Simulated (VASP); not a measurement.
# Hf3TiN3 in VASP: notebook

Hf3TiN3 is run at these levels: PBE; tasks: single point.

All numbers are computed with VASP 6.6.1; they aren't measurements. Logs are shortened: lines on timing, memory, paths and dates and some standing lists are left out, and cuts for length are marked.

### 1 The cell of the first run

The typed cell holds 7 atoms: a = 3.209 Å, b = 3.208 Å, c = 8.630 Å, α = 90.00°, β = 90.00°, γ = 90.00°.

The cell was generated, and may not be a known phase.

### 2 Single point, PBE, collinear spin

Input file INCAR:

```
  PREC = Accurate
  ENCUT = 600
  EDIFF = 1E-6
  ISMEAR = 0
  SIGMA = 0.2
  LREAL = F
  LASPH = T
  NELM = 200
  ALGO = Normal
  ISIF = 2
  LWAVE = F
  LCHARG = T
  ISPIN = 2
  MAGMOM = 0 0 0 1 0 0 0
  LORBIT = 11
  LMAXMIX = 4
  GGA = PE
  LELF = T
  LVHAR = T
  NBANDS = 42
  GGA_COMPAT = F
```

Input file KPOINTS:

```
regular mesh
0
Gamma
  5 5 2
```

Input file POSCAR:

```
Hf3TiN3
1.0
    3.2089799556      0.0000000000      0.0000000000
    0.0000000000      3.2083798780      0.0000000000
    0.0000000000      0.0000000000      8.6297354021
Hf Ti N
3 1 3
Direct
    0.0000000000      0.0000000000      0.0000000000
    0.5000000000      0.5000000000      0.2721957328
    0.5000000000      0.5000000000      0.7278042672
    0.0000000000      0.0000000000      0.5000000000
    0.5000000000      0.5000000000      0.0000000000
    0.0000000000      0.0000000000      0.2560891044
    0.0000000000      0.0000000000      0.7439108956
```

Potentials or basis: VASP PAW PBE potentials, release 64 (Hf_pv, Ti_sv, N).

Launch:

```bash
$ cat potpaw_PBE.64/Hf_pv/POTCAR potpaw_PBE.64/Ti_sv/POTCAR potpaw_PBE.64/N/POTCAR > POTCAR
$ mpirun -np 1 vasp_std > vasp.out
```

OUTCAR:

```text
PREC = Accurate
   ENCUT = 600
   EDIFF = 1E-6
   ISMEAR = 0
   LREAL = F
   LASPH = T
   NELM = 200
   ISIF = 2
   ISPIN = 2
   LORBIT = 11
   GGA = PE

 ion  position               nearest neighbor table
   1  0.000  0.000  0.000-   6 2.21   7 2.21   5 2.27   5 2.27   5 2.27   5 2.27   3 3.27   3 3.27
                             2 3.27   3 3.27   2 3.27   2 3.27   3 3.27   2 3.27
   2  0.500  0.500  0.272-   6 2.27   6 2.27   6 2.27   6 2.27   5 2.35   4 3.00   4 3.00   4 3.00
                             4 3.00   1 3.27   1 3.27   1 3.27   1 3.27
   3  0.500  0.500  0.728-   7 2.27   7 2.27   7 2.27   7 2.27   5 2.35   4 3.00   4 3.00   4 3.00
                             4 3.00   1 3.27   1 3.27   1 3.27   1 3.27
   4  0.000  0.000  0.500-   6 2.10   7 2.10   2 3.00   3 3.00   2 3.00   3 3.00   2 3.00   3 3.00
                             2 3.00   3 3.00
   5  0.500  0.500  0.000-   1 2.27   1 2.27   1 2.27   1 2.27   3 2.35   2 2.35
   6  0.000  0.000  0.256-   4 2.10   1 2.21   2 2.27   2 2.27   2 2.27   2 2.27
   7  0.000  0.000  0.744-   4 2.10   1 2.21   3 2.27   3 2.27   3 2.27   3 2.27

  LATTYP: Found a simple orthorhombic cell.
 ALAT       =     3.2083798780
 B/A-ratio  =     1.0001870345
 C/A-ratio  =     2.6897486365

  Lattice vectors:

 A1 = (   0.0000000000,  -3.2083798780,   0.0000000000)
 A2 = (   3.2089799556,   0.0000000000,   0.0000000000)
 A3 = (   0.0000000000,   0.0000000000,   8.6297354021)

Analysis of symmetry for initial positions (statically):
=====================================================================
 Subroutine PRICEL returns:
 Original cell was already a primitive cell.

 Routine SETGRP: Setting up the symmetry group for a
 simple orthorhombic supercell.

 Subroutine GETGRP returns: Found  8 space group operations
 (whereof  8 operations were pure point group operations)
 out of a pool of  8 trial point group operations.

The static configuration has the point symmetry D_2h.

Analysis of symmetry for dynamics (positions and initial velocities):
=====================================================================
 Subroutine PRICEL returns:
 Original cell was already a primitive cell.

 Routine SETGRP: Setting up the symmetry group for a
 simple orthorhombic supercell.

 Subroutine GETGRP returns: Found  8 space group operations
 (whereof  8 operations were pure point group operations)
 out of a pool of  8 trial point group operations.

The dynamic configuration has the point symmetry D_2h.

Analysis of structural, dynamic, and magnetic symmetry:
=====================================================================
 Subroutine PRICEL returns:
 Original cell was already a primitive cell.

 Routine SETGRP: Setting up the symmetry group for a
 simple orthorhombic supercell.

 Subroutine GETGRP returns: Found  8 space group operations
 (whereof  8 operations were pure point group operations)
 out of a pool of  8 trial point group operations.

The overall configuration has the point symmetry D_2h.

 Subroutine INISYM returns: Found  8 space group operations
 (whereof  8 operations are pure point group operations),
 and found     1 'primitive' translations

----------------------------------------------------------------------------------------

                                     Primitive cell

  volume of cell :      88.8485

  direct lattice vectors                    reciprocal lattice vectors
     3.208979956  0.000000000  0.000000000     0.311625505  0.000000000  0.000000000
     0.000000000  3.208379878  0.000000000     0.000000000  0.311683790  0.000000000
     0.000000000  0.000000000  8.629735402     0.000000000  0.000000000  0.115878408

  length of vectors
     3.208979956  3.208379878  8.629735402     0.311625505  0.311683790  0.115878408

  position of ions in fractional coordinates (direct lattice)
     0.000000000  0.000000000  0.000000000
     0.500000000  0.500000000  0.272195733
     0.500000000  0.500000000  0.727804267
     0.000000000  0.000000000  0.500000000
     0.500000000  0.500000000  0.000000000
     0.000000000  0.000000000  0.256089104
     0.000000000  0.000000000  0.743910896

  ion indices of the primitive-cell ions
   primitive index   ion index
[... 55 lines left out ...]
   number of dos      NEDOS =    301   number of ions     NIONS =      7
   total plane-waves  NPLWV =  54880
   dimension x,y,z NGX =    28 NGY =   28 NGZ =   70
   dimension x,y,z NGXF=    56 NGYF=   56 NGZF=  140
   ions per type =               3   1   3
   NGX,Y,Z   is equivalent  to a cutoff of  14.51, 14.51, 13.49 a.u.
   NGXF,Y,Z  is equivalent  to a cutoff of  29.01, 29.02, 26.97 a.u.
 SYSTEM =  unknown system
   PREC   = accura    normal or accurate (medium, high low for compatibility)
   ISTART =      0    job   : 0-new  1-cont  2-samecut
   ICHARG =      2    charge: 1-file 2-atom 10-const
   ISPIN  =      2    spin polarized calculation?
   LNONCOLLINEAR =      F non collinear calculations
   LSORBIT =      F    spin-orbit coupling
   LASPH  =      T    aspherical Exc in radial PAW
   ENCUT  =  600.0 eV  44.10 Ry    6.64 a.u.   6.41  6.41 17.24*2*pi/ulx,y,z
   NELM   =    200;   NELMIN=  2; NELMDL= -5     # of ELM steps
   EDIFF  = 0.1E-05   stopping-criterion for ELM
   LREAL  =      F    real-space projection
   EDIFFG = 0.1E-04   stopping-criterion for IOM
   NSW    =      0    number of steps for IOM
   IBRION =     -1    ionic relax: 0-MD 1-quasi-New 2-CG
   NFREE  =      0    steps in history (QN), initial steepest desc. (CG)
   ISIF   =      2    stress and relaxation
   ISYM   =      2    0-nonsym 1-usesym 2-fastsym
   POTIM  = 0.5000    time-step for ionic-motion
   TEBEG  =    0.0;   TEEND  =   0.0 temperature during run
   PSTRESS=    0.0 pullay stress
   NELECT =      57.0000    total number of electrons
   NUPDOWN=      -1.0000    fix difference up-down
   EMIN   =  10.00;   EMAX   =-10.00  energy-range for DOS
   EFERMI =   0.00;   METHOD = LEGACY
   ISMEAR =     0;   SIGMA  =   0.20  broadening in eV -4-tet -1-fermi 0-gaus
   EFERMI_NEDOS =   21; number of points for ismear=-14 and -15
   IALGO  =     38    algorithm
   IMIX   =      4    mixing-type and parameters
     AMIX     =   0.40;   BMIX     =  1.00
     AMIX_MAG =   1.60;   BMIX_MAG =  1.00
  volume/ion in A,a.u.               =      12.69        85.65
  Fermi-wavevector in a.u.,A,eV,Ry     =   1.411940  2.668180 27.124243  1.993576
  Thomas-Fermi vector in A             =   2.533740
   LORBIT       =     11    0 simple, 1 ext, 2 COOP (PROOUT), +10 PAW based schemes
   GGA     = PE    functional components
   LHFCALC =     F    Hartree Fock is set to
   AEXX    =    0.0000 exact exchange contribution
   IVDW    =     0    specifies the selected vdW correction
   LEPSILON=     F    determine dielectric tensor
   LRPA    =     F    only Hartree local field effects (RPA)
 spin polarized calculation
 Gauss-broadening in eV      SIGMA  =   0.20
  energy-cutoff  :      600.00
  volume of cell :       88.85
 maximum number of plane-waves:      2993
 NGX is ok and might be reduce to    28
   NGX = 13   NGY = 13   NGZ = 35

 number of electron      57.0000001 magnetization       0.0017213

 Free energy of the ion-electron system (eV)
  ---------------------------------------------------
  ext. energy  EPLUGINS =         0.00000000
  ---------------------------------------------------
  free energy    TOTEN  =       -73.47357703 eV

  energy without entropy =      -73.40710806  energy(sigma->0) =      -73.44034255

 E-fermi :   7.7691     XC(G=0): -12.3494

 val. band max:        7.7080658202   @ k =   0.4000   0.0000   0.0000
 cond. band min:       7.7692359100   @ k =   0.2000   0.0000   0.0000
 fundamental gap:      0.0611700897
 Fermi energy:         7.7691170953

 spin component 1

 k-point     1 :       0.0000    0.0000    0.0000
  band No.  band energies     occupation
      1     -49.0036      1.00000
      2     -25.4385      1.00000
      3     -25.1707      1.00000
      4     -25.1706      1.00000
      5     -23.8025      1.00000
      6     -23.4460      1.00000
[... 763 lines left out ...]
     39      12.9092      0.00000
     40      12.9355      0.00000
 Fermi energy:         7.7691170953

 spin component 2

 k-point     1 :       0.0000    0.0000    0.0000
  band No.  band energies     occupation
      1     -49.0030      1.00000
      2     -25.4379      1.00000
      3     -25.1702      1.00000
      4     -25.1700      1.00000
      5     -23.8024      1.00000
      6     -23.4460      1.00000
[... 763 lines left out ...]
     39      12.9094      0.00000
     40      12.9358      0.00000
 [bands above 40 left out]

------------------------ aborting loop because EDIFF is reached ----------------------------------------

  FORCE on cell =-STRESS in cart. coord.  units (eV):
  Direction    XX          YY          ZZ          XY          YZ          ZX
  --------------------------------------------------------------------------------------
  -------------------------------------------------------------------------------------
  Total       -1.0214338     -0.9947248     -0.4012421      0.0000000      0.0000000      0.0000000
  in kB      -18.4191909    -17.9375563     -7.2354713      0.0000000      0.0000000      0.0000000
  external PRESSURE =     -14.5307395 kB  Pullay stress =       0.0000000 kB

 VOLUME and BASIS-vectors are now :
 -----------------------------------------------------------------------------
  energy-cutoff  :      600.00
  volume of cell :       88.85
      direct lattice vectors                 reciprocal lattice vectors
     3.208979956  0.000000000  0.000000000     0.311625505  0.000000000  0.000000000
     0.000000000  3.208379878  0.000000000     0.000000000  0.311683790  0.000000000
     0.000000000  0.000000000  8.629735402     0.000000000  0.000000000  0.115878408

 POSITION                                       TOTAL-FORCE (eV/Angst)
 -----------------------------------------------------------------------------------
      0.00000      0.00000      0.00000        -0.000000      0.000000      0.000000
      1.60449      1.60419      2.34898        -0.000000      0.000000     -0.069111
      1.60449      1.60419      6.28076        -0.000000     -0.000000      0.069111
      0.00000      0.00000      4.31487        -0.000000      0.000000      0.000000
      1.60449      1.60419      0.00000        -0.000000      0.000000      0.000000
      0.00000      0.00000      2.20998         0.000000      0.000000     -0.085589
      0.00000      0.00000      6.41975         0.000000      0.000000      0.085589
 -----------------------------------------------------------------------------------
    total drift:                                0.000000      0.000000      0.000000

  FREE ENERGIE OF THE ION-ELECTRON SYSTEM (eV)
  ---------------------------------------------------
  free  energy   TOTEN  =       -73.4735770326 eV

  energy  without entropy=      -73.4071080648  energy(sigma->0) =      -73.44034255

 total charge

# of ion       s       p       d       tot
------------------------------------------
    1        0.299   6.588   1.692   8.579
    2        0.298   6.521   1.673   8.493
    3        0.298   6.521   1.673   8.493
    4        2.204   6.182   1.917  10.304
    5        1.230   2.478   0.000   3.708
    6        1.236   2.498   0.000   3.734
    7        1.236   2.498   0.000   3.734
--------------------------------------------------
tot          6.803  33.285   6.956  47.044

 magnetization (x)

# of ion       s       p       d       tot
------------------------------------------
    1       -0.000  -0.000   0.000   0.000
    2        0.000   0.000   0.000   0.000
    3        0.000   0.000   0.000   0.000
    4        0.000   0.000   0.000   0.000
    5       -0.000  -0.000   0.000  -0.000
    6       -0.000  -0.000   0.000  -0.000
    7       -0.000  -0.000   0.000  -0.000
--------------------------------------------------
tot          0.000   0.000   0.001   0.001
```

Run time: 6.7 min. Hardware: 1 thread of Oxide Virtual Turin-like, shared host; peak memory 0.3 GiB.

Results:

- Free energy: -73.4736 eV
- Pressure: -1.5 GPa
- Largest force: 0.086 eV/Å
- Net moment: 0.00 μB per cell
- Valence electrons inside the program's atomic spheres: Hf 8.58, 8.49 (each value once); Ti 10.30; N 3.71, 3.73 (each value once)

Forces on the atoms (eV/Å):
```
Hf   0.000  0.000  0.000
Hf   0.000  0.000 -0.069
Hf   0.000  0.000  0.069
Ti   0.000  0.000  0.000
N    0.000  0.000  0.000
N    0.000  0.000 -0.086
N    0.000  0.000  0.086
```

Levels at points of the mesh, in eV from the Fermi level:
Spin up:
```csv
k point,band 24,band 25,band 26,band 27,band 28,band 29,band 30,band 31,band 32,band 33
"(0.00, 0.00, 0.00)",-3.44,-3.11,-2.72,-2.72,-1.85,-1.50,0.19,0.20,0.87,1.78
"(0.00, 0.00, 0.50)",-2.92,-2.92,-2.91,-2.75,-2.52,-0.78,0.56,1.03,1.03,1.20
```
Spin down:
| k point | band 24 | band 25 | band 26 | band 27 | band 28 | band 29 | band 30 | band 31 | band 32 | band 33 |
| --- | --- | --- | --- | --- | --- | --- | --- | --- | --- | --- |
| (0.00, 0.00, 0.00) | -3.44 | -3.11 | -2.72 | -2.72 | -1.85 | -1.50 | 0.19 | 0.20 | 0.87 | 1.78 |
| (0.00, 0.00, 0.50) | -2.92 | -2.92 | -2.91 | -2.75 | -2.52 | -0.78 | 0.56 | 1.03 | 1.03 | 1.20 |

Caveat: the k points lie up to 0.39 Å⁻¹ apart; spin-orbit coupling is left out, which moves the levels of the heavy elements.

### 3 Single point, PBE, collinear spin (atoms taken out)

Input file INCAR:

```
PREC = Accurate
ENCUT = 600
EDIFF = 1E-6
ISMEAR = 0
SIGMA = 0.2
LREAL = False
LASPH = True
NELM = 200
ALGO = Normal
ISIF = 2
LWAVE = False
LCHARG = False
ISPIN = 2
MAGMOM = 0 0 0 1 0 0 0
LORBIT = 11
LMAXMIX = 4
GGA = PE
NBANDS = 42
GGA_COMPAT = False
```

Input file KPOINTS:

```
Automatic mesh
0
Gamma
  4 4 4
```

Input file POSCAR:

```
Hf3TiN3
1.0
    4.4692764776      0.0000000000      0.0000000000
    0.0000000000      4.4692764776      0.0000000000
    0.0000000000      0.0000000000      4.5064887548
Hf Ti N
3 1 3
Direct
    0.5000000000      0.5000000000      0.0000000000
    0.5000000000      0.0000000000      0.5000000000
    0.0000000000      0.5000000000      0.5000000000
    0.0000000000      0.0000000000      0.0000000000
    0.5000000000      0.0000000000      0.0000000000
    0.5000000000      0.5000000000      0.5000000000
    0.0000000000      0.5000000000      0.0000000000
```

Potentials or basis: VASP PAW PBE potentials, release 64 (Hf_pv, Ti_sv, N).

Launch:

```bash
$ cat potpaw_PBE.64/Hf_pv/POTCAR potpaw_PBE.64/Ti_sv/POTCAR potpaw_PBE.64/N/POTCAR > POTCAR
$ mpirun -np 1 vasp_std > vasp.out
```

Run time: 6.4 min. Hardware: 1 thread of Oxide Virtual Turin-like, shared host; peak memory 0.29 GiB.

Results (log left out):

| Item | Value |
| --- | --- |
| Free energy | -72.9357 eV |
| Pressure | -1.7 GPa |
| Net moment | 0.00 μB per cell |
| Valence electrons inside the program's atomic spheres | Hf 8.60, 8.55 (each value once); Ti 10.22; N 3.71, 3.75 (each value once) |

Stress tensor (GPa, compression positive):
```
-1.81  0.00  0.00
 0.00 -1.81  0.00
 0.00  0.00 -1.47
```

Levels at points of the mesh, in eV from the Fermi level:
Spin up:
```
           k point  band 26  band 27  band 28  band 29  band 30  band 31
(0.00, 0.00, 0.00)    -2.73    -2.72    -2.51    -2.51     0.28     0.37
(0.50, 0.00, 0.00)    -2.48    -1.84    -1.09     0.42     0.55     1.21
(0.50, 0.50, 0.00)    -1.16    -1.06     0.05     0.05     1.59     1.59
(0.00, 0.00, 0.50)    -2.94    -1.57    -1.37     0.11     0.11     0.80
(0.50, 0.00, 0.50)    -1.54    -0.82    -0.03     0.03     1.32     2.05
(0.50, 0.50, 0.50)    -0.51    -0.50    -0.50    -0.03     1.94     2.72
```
Spin down:
```
           k point  band 24  band 25  band 26  band 27  band 28  band 29  band 30  band 31  band 32  band 33
(0.00, 0.00, 0.00)    -2.79    -2.79    -2.73    -2.72    -2.51    -2.51     0.28     0.37     0.37     1.62
(0.50, 0.00, 0.00)    -3.15    -3.15    -2.48    -1.84    -1.09     0.42     0.55     1.21     1.24     1.40
(0.50, 0.50, 0.00)    -4.40    -4.40    -1.16    -1.07     0.04     0.04     1.59     1.59     1.93     2.55
(0.00, 0.00, 0.50)    -3.09    -3.09    -2.94    -1.57    -1.37     0.11     0.11     0.80     1.75     2.09
(0.50, 0.00, 0.50)    -4.73    -4.39    -1.54    -0.82    -0.03     0.03     1.32     2.05     2.41     2.42
(0.50, 0.50, 0.50)    -5.51    -4.78    -0.51    -0.50    -0.50    -0.03     1.94     2.72     2.72     4.11
```

Caveat: the cell differs from its parent crystal (atoms taken out); spin-orbit coupling is left out, which moves the levels of the heavy elements.
